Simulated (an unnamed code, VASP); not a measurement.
**One calculation of TiN, two programs**

INCAR

```
SYSTEM = TiN
  PREC = Accurate
  ENCUT = 520
  EDIFF = 1E-6
  ISMEAR = 1
  SIGMA = 0.1
  LREAL = .FALSE.
  LASPH = .TRUE.
  NELM = 120
  ALGO = Normal
  ISIF = 2
  LWAVE = .FALSE.
  LCHARG = .FALSE.
  LDIPOL = .TRUE.
  IDIPOL = 3
  DIPOL = 0.5 0.5 0.680
  GGA = PE
  IVDW = 12
  NBANDS = 82
  GGA_COMPAT = .FALSE.
  NELMDL = -8
```

File KPOINTS:

```
regular mesh
0
G
  6 6 1
  0 0 0
```

The input POSCAR:

```
TiN
1.0
    0.0000000290      6.2309513820      0.0000000000
   -5.3961622011     -3.1154756659      0.0000000000
    0.0000000000      0.0000000000     25.1717616246
Ti N
8 8
Direct
    0.3333333333      0.3333333333      0.6136309702
    0.3323796440      0.8392476036      0.6154875465
    0.8402012930      0.3342870227      0.6154875465
    0.8274190630      0.8264653737      0.6154875465
    0.6663788393      0.4980642288      0.7141875325
    0.6666666667      1.0000000000      0.7146647419
    0.1686024379      0.5016479438      0.7141875325
    0.1650187228      1.0002878274      0.7141875325
    0.4948370914      0.6673546419      0.6510365171
    0.5058508839      0.1718295753      0.6510365171
    0.0000000000      0.6666666667      0.6511608595
   -0.0006879753      0.1608157828      0.6510365171
    0.8328545771      0.8322667199      0.7415250982
    0.8343999467      0.3339211905      0.7415250982
    0.3327454762      0.8338120896      0.7415250982
    0.3333333333      0.3333333333      0.7413176848
```

Input for the unnamed code:

```yaml
crystal:
  lattice:
    - [2.9e-08, 6.230951382, 0.0]
    - [-5.3961622011, -3.1154756659, 0.0]
    - [0.0, 0.0, 25.1717616246]
  atoms:
    - { symbol: Ti, position: [0.3333333333, 0.3333333333, 0.6136309702] }
    - { symbol: Ti, position: [0.332379644, 0.8392476036, 0.6154875465] }
    - { symbol: Ti, position: [0.840201293, 0.3342870227, 0.6154875465] }
    - { symbol: Ti, position: [0.827419063, 0.8264653737, 0.6154875465] }
    - { symbol: "N", position: [0.4948370914, 0.6673546419, 0.6510365171] }
    - { symbol: "N", position: [0.5058508839, 0.1718295753, 0.6510365171] }
    - { symbol: "N", position: [0.0, 0.6666666667, 0.6511608595] }
    - { symbol: "N", position: [-0.0006879753, 0.1608157828, 0.6510365171] }
    - { symbol: Ti, position: [0.6663788393, 0.4980642288, 0.7141875325] }
    - { symbol: Ti, position: [0.6666666667, 1.0, 0.7146647419] }
    - { symbol: Ti, position: [0.1686024379, 0.5016479438, 0.7141875325] }
    - { symbol: Ti, position: [0.1650187228, 1.0002878274, 0.7141875325] }
    - { symbol: "N", position: [0.8328545771, 0.8322667199, 0.7415250982] }
    - { symbol: "N", position: [0.8343999467, 0.3339211905, 0.7415250982] }
    - { symbol: "N", position: [0.3327454762, 0.8338120896, 0.7415250982] }
    - { symbol: "N", position: [0.3333333333, 0.3333333333, 0.7413176848] }
basis:
  ecutwfc: 420
kpoints:
  mp_grid: { grid: [6, 6, 1] }
hamiltonian:
  xc: pbe
  dispersion: d3bj
  pseudopotentials: { kind: paw, paw: { folder: soft_1 } }
scf:
  occupations: { method: methfessel_paxton, width: 0.1 }
  n_extra_bands: 16
  max_iter: 160
output:
  forces: true
  eigenvalues: true
efield:
  axis: 3
  dipole_correction: true
```

Alike in both runs: task single point; functional PBE; dispersion D3(BJ); k mesh 6 × 6 × 1; occupations methfessel-paxton of order 1, width 0.1 eV; no spin polarisation.

```csv
,VASP,unnamed code
version,VASP 6.6.1,unnamed code
potentials or method,"VASP PAW PBE potentials, release 64 (Ti_sv, N), cutoff 520 eV","scalar-relativistic, plane waves, PAW"
valence electrons in the cell,136,136
```

The unnamed code gave:

```
gap on the k mesh at the Fermi level (eV) : 0.10
least direct gap on the mesh (eV)         : 0.13
rms of the force components (eV/Å)        : 0.306
```

Task: Which values does VASP return?

Result: gap on the k mesh at the Fermi level (eV): 0.10; least direct gap on the mesh (eV): 0.13; rms of the force components (eV/Å): 0.296.

Time and hardware:

- unnamed code: 4.6 s of wall time on 1 NVIDIA H100 GPU, with 4 threads of an AMD EPYC 7R13 (Zen 3).

Each run was timed once on a host shared with other jobs, which can slow it. A run may also have computed things that aren't shown. The unnamed code was a development build.
